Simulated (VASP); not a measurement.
# Tl (Im-3m) in VASP: notebook

The runs below take Tl through single point, with PBE.

Program: VASP 6.6.1. These are calculated values, not measurements. Logs are shortened: lines on timing, memory, paths and dates and some standing lists are left out, and cuts for length are marked.

**1. The cell of the first run**

It takes space group Im-3m (No. 229, cubic). Conventional cell: a = 3.978 Å, b = 3.978 Å, c = 3.978 Å, α = 90.00°, β = 90.00°, γ = 90.00°. Tl (site symmetry m-3m) has 14 Tl at 3.44 to 3.98 Å within 4.5 Å.

This isn't the form of Tl at room conditions, which is hcp.

**2. Single point, PBE**

INCAR reads:

```
PREC = Accurate ; ENCUT = 520
EDIFF = 1E-7 ; ISMEAR = -1
SIGMA = 0.06122561905347299 ; LREAL = False
LASPH = True ; NELM = 100
ALGO = Normal ; ISIF = 2
LWAVE = False ; LCHARG = False
GGA = PE ; NBANDS = 12
```

KPOINTS reads:

```
regular mesh
0
Gamma
  20 20 20
```

POSCAR reads:

```
Tl
1.0
   -1.9887767201      1.9887767201      1.9887767201
    1.9887767201     -1.9887767201      1.9887767201
    1.9887767201      1.9887767201     -1.9887767201
Tl
1
Direct
    0.0000000000      0.0000000000      0.0000000000
```

Potentials or basis: VASP PAW PBE potentials, release 64 (Tl_d).

The run is started by

```sh
> cat potpaw_PBE.64/Tl_d/POTCAR > POTCAR
> mpirun -np 1 vasp_std > vasp.out
```

OUTCAR:

```text
PREC = Accurate
   ENCUT = 520
   EDIFF = 1E-7
   ISMEAR = -1
   LREAL = False
   LASPH = True
   NELM = 100
   ISIF = 2
   GGA = PE

 ion  position               nearest neighbor table
   1  0.000  0.000  0.000-

  LATTYP: Found a body centered cubic cell.
 ALAT       =     3.9775534402

  Lattice vectors:

 A1 = (  -1.9887767201,   1.9887767201,   1.9887767201)
 A2 = (   1.9887767201,  -1.9887767201,   1.9887767201)
 A3 = (   1.9887767201,   1.9887767201,  -1.9887767201)

Analysis of symmetry for initial positions (statically):
=====================================================================
 Subroutine PRICEL returns:
 Original cell was already a primitive cell.

 Routine SETGRP: Setting up the symmetry group for a
 body centered cubic supercell.

 Subroutine GETGRP returns: Found 48 space group operations
 (whereof 48 operations were pure point group operations)
 out of a pool of 48 trial point group operations.

The static configuration has the point symmetry O_h .

Analysis of symmetry for dynamics (positions and initial velocities):
=====================================================================
 Subroutine PRICEL returns:
 Original cell was already a primitive cell.

 Routine SETGRP: Setting up the symmetry group for a
 body centered cubic supercell.

 Subroutine GETGRP returns: Found 48 space group operations
 (whereof 48 operations were pure point group operations)
 out of a pool of 48 trial point group operations.

The dynamic configuration has the point symmetry O_h .

 Subroutine INISYM returns: Found 48 space group operations
 (whereof 48 operations are pure point group operations),
 and found     1 'primitive' translations

----------------------------------------------------------------------------------------

                                     Primitive cell

  volume of cell :      31.4643

  direct lattice vectors                    reciprocal lattice vectors
    -1.988776720  1.988776720  1.988776720     0.000000000  0.251410827  0.251410827
     1.988776720 -1.988776720  1.988776720     0.251410827  0.000000000  0.251410827
     1.988776720  1.988776720 -1.988776720     0.251410827  0.251410827  0.000000000

  length of vectors
     3.444662324  3.444662324  3.444662324     0.355548601  0.355548601  0.355548601

  position of ions in fractional coordinates (direct lattice)
     0.000000000  0.000000000  0.000000000

  ion indices of the primitive-cell ions
   primitive index   ion index
                 1           1

----------------------------------------------------------------------------------------

 KPOINTS: regular mesh

Automatic generation of k-mesh.
 Grid dimensions read from file:
 generate k-points for:   20   20   20

 Generating k-lattice:

  Cartesian coordinates                     Fractional coordinates (reciprocal lattice)
     0.000000000  0.012570541  0.012570541     0.050000000  0.000000000  0.000000000
     0.012570541  0.000000000  0.012570541     0.000000000  0.050000000  0.000000000
     0.012570541  0.012570541  0.000000000     0.000000000  0.000000000  0.050000000

  Length of vectors
     0.017777430  0.017777430  0.017777430

  Shift w.r.t. Gamma in fractional coordinates (k-lattice)
     0.000000000  0.000000000  0.000000000

 Subroutine IBZKPT returns following result:
 ===========================================

 Found    256 irreducible k-points:

 Following reciprocal coordinates:
            Coordinates               Weight
  0.000000  0.000000  0.000000      1.000000
  0.050000  0.000000  0.000000     12.000000
  0.100000  0.000000  0.000000     12.000000
  0.150000  0.000000  0.000000     12.000000
  0.200000  0.000000  0.000000     12.000000
  0.250000  0.000000  0.000000     12.000000
[... 16 lines left out ...]
  0.200000  0.100000  0.000000     48.000000
  0.250000  0.100000 -0.000000     48.000000
 [... further k-points ...]
   k-points           NKPTS =    256   k-points in BZ     NKDIM =    256   number of bands    NBANDS=     12
   number of dos      NEDOS =    301   number of ions     NIONS =      1
   total plane-waves  NPLWV =  21952
   dimension x,y,z NGX =    28 NGY =   28 NGZ =   28
   dimension x,y,z NGXF=    56 NGYF=   56 NGZF=   56
   ions per type =               1
   NGX,Y,Z   is equivalent  to a cutoff of  13.51, 13.51, 13.51 a.u.
   NGXF,Y,Z  is equivalent  to a cutoff of  27.03, 27.03, 27.03 a.u.
 SYSTEM =  unknown system
   PREC   = accura    normal or accurate (medium, high low for compatibility)
   ISTART =      0    job   : 0-new  1-cont  2-samecut
   ICHARG =      2    charge: 1-file 2-atom 10-const
   ISPIN  =      1    spin polarized calculation?
   LNONCOLLINEAR =      F non collinear calculations
   LSORBIT =      F    spin-orbit coupling
   LASPH  =      T    aspherical Exc in radial PAW
   ENCUT  =  520.0 eV  38.22 Ry    6.18 a.u.   6.40  6.40  6.40*2*pi/ulx,y,z
   NELM   =    100;   NELMIN=  2; NELMDL= -5     # of ELM steps
   EDIFF  = 0.1E-06   stopping-criterion for ELM
   LREAL  =      F    real-space projection
   EDIFFG = 0.1E-05   stopping-criterion for IOM
   NSW    =      0    number of steps for IOM
   IBRION =     -1    ionic relax: 0-MD 1-quasi-New 2-CG
   NFREE  =      0    steps in history (QN), initial steepest desc. (CG)
   ISIF   =      2    stress and relaxation
   ISYM   =      2    0-nonsym 1-usesym 2-fastsym
   POTIM  = 0.5000    time-step for ionic-motion
   TEBEG  =    0.0;   TEEND  =   0.0 temperature during run
   PSTRESS=    0.0 pullay stress
   NELECT =      13.0000    total number of electrons
   NUPDOWN=      -1.0000    fix difference up-down
   EMIN   =  10.00;   EMAX   =-10.00  energy-range for DOS
   EFERMI =   0.00;   METHOD = LEGACY
   ISMEAR =    -1;   SIGMA  =   0.06  broadening in eV -4-tet -1-fermi 0-gaus
   EFERMI_NEDOS =   21; number of points for ismear=-14 and -15
   IALGO  =     38    algorithm
   IMIX   =      4    mixing-type and parameters
     AMIX     =   0.40;   BMIX     =  1.00
     AMIX_MAG =   1.60;   BMIX_MAG =  1.00
  volume/ion in A,a.u.               =      31.46       212.33
  Fermi-wavevector in a.u.,A,eV,Ry     =   1.219317  2.304175 20.228240  1.486734
  Thomas-Fermi vector in A             =   2.354573
   LORBIT       =      0    0 simple, 1 ext, 2 COOP (PROOUT), +10 PAW based schemes
   GGA     = PE    functional components
   LHFCALC =     F    Hartree Fock is set to
   AEXX    =    0.0000 exact exchange contribution
   IVDW    =     0    specifies the selected vdW correction
   LEPSILON=     F    determine dielectric tensor
   LRPA    =     F    only Hartree local field effects (RPA)
 non-spin polarized calculation
  energy-cutoff  :      520.00
  volume of cell :       31.46
 maximum number of plane-waves:       887
 NGX is ok and might be reduce to    28

 number of electron      12.9999997 magnetization

 Free energy of the ion-electron system (eV)
  ---------------------------------------------------
  ext. energy  EPLUGINS =         0.00000000
  ---------------------------------------------------
  free energy    TOTEN  =        -2.22428506 eV

  energy without entropy =       -2.21779953  energy(sigma->0) =       -2.22104230

 E-fermi :   5.6328     XC(G=0):  -9.7229

 val. band max:        5.6184630161   @ k =  -0.3500   0.4000   0.1000
 cond. band min:       5.6396990655   @ k =  -0.4000   0.5000   0.2500
 fundamental gap:      0.0212360494
 Fermi energy:         5.6328497480

 k-point     1 :       0.0000    0.0000    0.0000
  band No.  band energies     occupation
      1      -5.9367      2.00000
      2      -5.9367      2.00000
      3      -5.9367      2.00000
      4      -5.5947      2.00000
      5      -5.5947      2.00000
      6      -3.8061      2.00000
      7      15.4723      0.00000
      8      15.4723      0.00000
      9      15.4723      0.00000
     10      17.7251      0.00000
     11      17.7251      0.00000
     12      17.7251      0.00000

 k-point     2 :       0.0500    0.0000    0.0000
  band No.  band energies     occupation
      1      -5.9402      2.00000
      2      -5.9336      2.00000
      3      -5.9238      2.00000
      4      -5.5985      2.00000
      5      -5.5947      2.00000
      6      -3.7544      2.00000
      7      14.8645      0.00000
      8      15.2770      0.00000
      9      15.3763      0.00000
     10      17.4197      0.00000
     11      17.6512      0.00000
     12      17.6789      0.00000

 k-point     3 :       0.1000    0.0000    0.0000
  band No.  band energies     occupation
      1      -5.9503      2.00000
      2      -5.9263      2.00000
      3      -5.8862      2.00000
      4      -5.6092      2.00000
      5      -5.5950      2.00000
      6      -3.5980      2.00000
      7      13.5136      0.00000
      8      14.7772      0.00000
      9      15.0901      0.00000
     10      16.9149      0.00000
     11      17.4651      0.00000
     12      17.6624      0.00000
[... 286 lines left out ...]
 k-point    23 :       0.2000    0.1000    0.0000
  band No.  band energies     occupation
      1      -5.9958      2.00000
      2      -5.9242      2.00000
      3      -5.6660      2.00000
      4      -5.6494      2.00000
      5      -5.5958      2.00000
      6      -2.3222      2.00000
      7       8.7403      0.00000
      8      11.5903      0.00000
      9      13.2236      0.00000
     10      16.4919      0.00000
     11      17.7595      0.00000
     12      18.2237      0.00000

 k-point    24 :       0.2500    0.1000   -0.0000
  band No.  band energies     occupation
      1      -6.0159      2.00000
      2      -5.9375      2.00000
      3      -5.6503      2.00000
      4      -5.6107      2.00000
      5      -5.5739      2.00000
      6      -1.7435      2.00000
      7       7.3489      0.00000
      8      11.0014      0.00000
      9      12.8000      0.00000
     10      16.2358      0.00000
     11      17.9041      0.00000
     12      18.4070      0.00000

 [... further k-points ...]

------------------------ aborting loop because EDIFF is reached ----------------------------------------

  FORCE on cell =-STRESS in cart. coord.  units (eV):
  Direction    XX          YY          ZZ          XY          YZ          ZX
  --------------------------------------------------------------------------------------
  -------------------------------------------------------------------------------------
  Total       -0.0192723     -0.0192723     -0.0192723      0.0000000      0.0000000     -0.0000000
  in kB       -0.9813526     -0.9813526     -0.9813526      0.0000000      0.0000000     -0.0000000
  external PRESSURE =      -0.9813526 kB  Pullay stress =       0.0000000 kB

 VOLUME and BASIS-vectors are now :
 -----------------------------------------------------------------------------
  energy-cutoff  :      520.00
  volume of cell :       31.46
      direct lattice vectors                 reciprocal lattice vectors
    -1.988776720  1.988776720  1.988776720     0.000000000  0.251410827  0.251410827
     1.988776720 -1.988776720  1.988776720     0.251410827  0.000000000  0.251410827
     1.988776720  1.988776720 -1.988776720     0.251410827  0.251410827  0.000000000

 POSITION                                       TOTAL-FORCE (eV/Angst)
 -----------------------------------------------------------------------------------
      0.00000      0.00000      0.00000        -0.000000      0.000000      0.000000
 -----------------------------------------------------------------------------------
    total drift:                               -0.000000     -0.000000     -0.000000

  FREE ENERGIE OF THE ION-ELECTRON SYSTEM (eV)
  ---------------------------------------------------
  free  energy   TOTEN  =        -2.2242850601 eV

  energy  without entropy=       -2.2177995309  energy(sigma->0) =       -2.22104230
```

Run time: 56 s. Hardware: 1 thread of Intel Xeon Platinum 8259CL at 2.50GHz (Skylake/Cascade Lake), shared host; peak memory 0.23 GiB.

Results:

```yaml
Free_energy: -2.2243 eV
Pressure: -0.1 GPa
Band_gap_on_the_k_mesh: zero (an odd number of electrons rules out a gap without spin polarisation)
```

Caveat: spin-orbit coupling is left out, which moves the levels of the heavy elements.

**3. Single point, PBE**

INCAR reads:

```
SYSTEM = Tl
ALGO     = Normal         ! electronic algorithm
EDIFF    = 1E-7           ! SCF threshold, eV
ENCUT    = 520            ! plane-wave cutoff, eV
GGA      = PE             ! functional
ISIF     = 2              ! what is computed and relaxed
ISMEAR   = -1             ! smearing method
LASPH    = .True.         ! aspherical terms in the spheres
LCHARG   = .False.        ! write CHGCAR
LREAL    = .False.        ! projectors in reciprocal space
LWAVE    = .False.        ! write WAVECAR
NBANDS   = 12             ! bands
NELM     = 100            ! most SCF steps
PREC     = Accurate       ! precision mode
SIGMA    = 0.06122561905347299 ! smearing width, eV
```

KPOINTS reads:

```
k-points
0
Gamma
  20 20 20
  0 0 0
```

POSCAR is that of step 2.

Potentials or basis: VASP PAW PBE potentials, release 64 (Tl_d).

The run is started by

```sh
> cat potpaw_PBE.64/Tl_d/POTCAR > POTCAR
> mpirun -np 1 vasp_std > vasp.out
```

It took 56 s on 1 thread of Intel Xeon Platinum 8259CL at 2.50GHz (Skylake/Cascade Lake), shared host; peak memory 0.23 GiB.

The run converged. Its results:

| Quantity | Value |
| --- | --- |
| Free energy | -2.2243 eV |
| Pressure | -0.1 GPa |
| Band gap on the k mesh | zero (an odd number of electrons rules out a gap without spin polarisation) |

Levels at points of the mesh, in eV from the Fermi level:
| k point | band 3 | band 4 | band 5 | band 6 | band 7 | band 8 | band 9 | band 10 |
| --- | --- | --- | --- | --- | --- | --- | --- | --- |
| (0.00, 0.00, 0.00) | -11.57 | -11.23 | -11.23 | -9.44 | 9.84 | 9.84 | 9.84 | 12.09 |
| (0.50, 0.00, 0.00) | -11.25 | -11.23 | -11.00 | -5.09 | -2.38 | 5.42 | 6.82 | 9.37 |
| (0.50, 0.50, 0.50) | -11.06 | -11.06 | -11.06 | -2.12 | 1.43 | 1.43 | 1.43 | 6.20 |

Caveat: spin-orbit coupling is left out, which moves the levels of the heavy elements.

**4. Single point, PBE**

This run uses another cell than the first one, of 32.09 Å³/atom.

INCAR reads:

```
PREC = Accurate
ENCUT = 520
EDIFF = 1E-6
ISMEAR = -1
SIGMA = 0.06122561905347299
LREAL = F
LASPH = T
NELM = 60
ALGO = Normal
ISIF = 2
LWAVE = F
LCHARG = F
GGA = PE
NBANDS = 12
```

KPOINTS reads:

```
regular mesh
0
Gamma
  20 20 20
```

POSCAR reads:

```
Tl
1.0
   -2.0019478107      2.0019478107      2.0019478107
    2.0019478107     -2.0019478107      2.0019478107
    2.0019478107      2.0019478107     -2.0019478107
Tl
1
Direct
    0.0000000000      0.0000000000      0.0000000000
```

The run is started by

```sh
> cat potpaw_PBE.64/Tl_d/POTCAR > POTCAR
> mpirun -np 1 vasp_std > vasp.out
```

Run time: 58 s. Hardware: 1 thread of Intel Xeon Platinum 8259CL at 2.50GHz (Skylake/Cascade Lake), shared host; peak memory 0.23 GiB.

Results (log left out):

```
Free energy            : -2.2232 eV
Pressure               : -0.6 GPa
Band gap on the k mesh : zero (an odd number of electrons rules out a gap without spin polarisation)
```

Levels at points of the mesh, in eV from the Fermi level:
| k point | band 2 | band 3 | band 4 | band 5 | band 6 | band 7 | band 8 | band 9 | band 10 | band 11 |
| --- | --- | --- | --- | --- | --- | --- | --- | --- | --- | --- |
| (0.00, 0.00, 0.00) | -11.55 | -11.55 | -11.23 | -11.23 | -9.32 | 9.64 | 9.64 | 9.64 | 12.04 | 12.04 |
| (0.50, 0.00, 0.00) | -11.64 | -11.25 | -11.23 | -11.01 | -5.10 | -2.31 | 5.33 | 6.75 | 9.22 | 10.52 |
| (0.50, 0.50, 0.50) | -11.69 | -11.07 | -11.07 | -11.07 | -2.23 | 1.43 | 1.43 | 1.43 | 6.14 | 6.14 |

Caveat: spin-orbit coupling is left out, which moves the levels of the heavy elements.

The gap in the log of VASP goes by the Fermi energy; the results here count the filled bands.